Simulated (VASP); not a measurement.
Crystal: Cu.

```
Cu
1.0
    -1.46982    1.46982    1.38016
     1.46982   -1.46982    1.38016
     1.46982    1.46982   -1.38016
Cu
1
Direct
  0.00000 0.00000 0.00000
```

- Program: VASP 6.6.1
- Task: relaxation of cell and atoms
- Functional: LDA
- Potentials or basis: VASP PAW LDA potentials, release 64 (Cu_sv_GW)
- Cutoff: 820 eV
- k mesh: 16 × 16 × 16
- Occupations: fermi-dirac, width 0.05 eV
- Spin: no spin polarisation

At the start: pressure -13.9 GPa; volume 11.93 Å³/atom.

Task: Where does the relaxation end?

Result: Over 27 steps the energy falls by 47.5 meV/atom and the volume is 10.93 Å³/atom (-8.3 %); space group I4/mmm (No. 139, to 0.1 Å) before and after.

The path:
| step | energy change (eV) | largest force (eV/Å) | pressure (GPa) | volume (Å³) |
| --- | --- | --- | --- | --- |
| 1 | 0.0000 | 0.0000 | -13.90 | 11.93 |
| 2 | -0.0159 | 0.0000 | 15.12 | 10.23 |
| 3 | -0.0472 | 0.0000 | -0.26 | 10.94 |
| 4 | -0.0471 | 0.0000 | 0.18 | 10.92 |
| 5 | -0.0472 | 0.0000 | -0.08 | 10.94 |
| 6 | -0.0472 | 0.0000 | 0.01 | 10.93 |
| 7 | -0.0472 | 0.0000 | -0.01 | 10.93 |
| 8 | -0.0472 | 0.0000 | -0.06 | 10.93 |
| 9 | -0.0472 | 0.0000 | -0.06 | 10.94 |
| 10 | -0.0472 | 0.0000 | -0.16 | 10.94 |
| 11 | -0.0472 | 0.0000 | -0.27 | 10.95 |
| 12 | -0.0473 | 0.0000 | -0.50 | 10.96 |
| 13 | -0.0473 | 0.0000 | -0.87 | 10.98 |
| 14 | -0.0474 | 0.0000 | -0.61 | 10.97 |
| 15 | -0.0474 | 0.0000 | -0.64 | 10.97 |
| 16 | -0.0474 | 0.0000 | -0.62 | 10.97 |
| 17 | -0.0474 | 0.0000 | -0.61 | 10.97 |
| 18 | -0.0474 | 0.0000 | -0.62 | 10.97 |
| 19 | -0.0474 | 0.0000 | -0.60 | 10.97 |
| 20 | -0.0474 | 0.0000 | -0.45 | 10.96 |
| 21 | -0.0474 | 0.0000 | -0.57 | 10.96 |
| 22 | -0.0474 | 0.0000 | -0.48 | 10.96 |
| 23 | -0.0475 | 0.0000 | -0.38 | 10.95 |
| 24 | -0.0475 | 0.0000 | -0.14 | 10.94 |
| 25 | -0.0474 | 0.0000 | 0.36 | 10.91 |
| 26 | -0.0475 | 0.0000 | 0.13 | 10.93 |
| 27 | -0.0475 | 0.0000 | 0.03 | 10.93 |

Final structure:
```
Cu
1.0
    -1.44155    1.44155    1.31545
     1.44155   -1.44155    1.31545
     1.44155    1.44155   -1.31545
Cu
1
Direct
  0.00000 0.00000 0.00000
```

Cost: the LDA cell relaxation behind this took 12 min on one MPI rank of AMD EPYC 9R45 (Zen 5). Launch command: `mpirun -np 1 vasp_std > vasp.out`. The host was shared, so the time is rough.
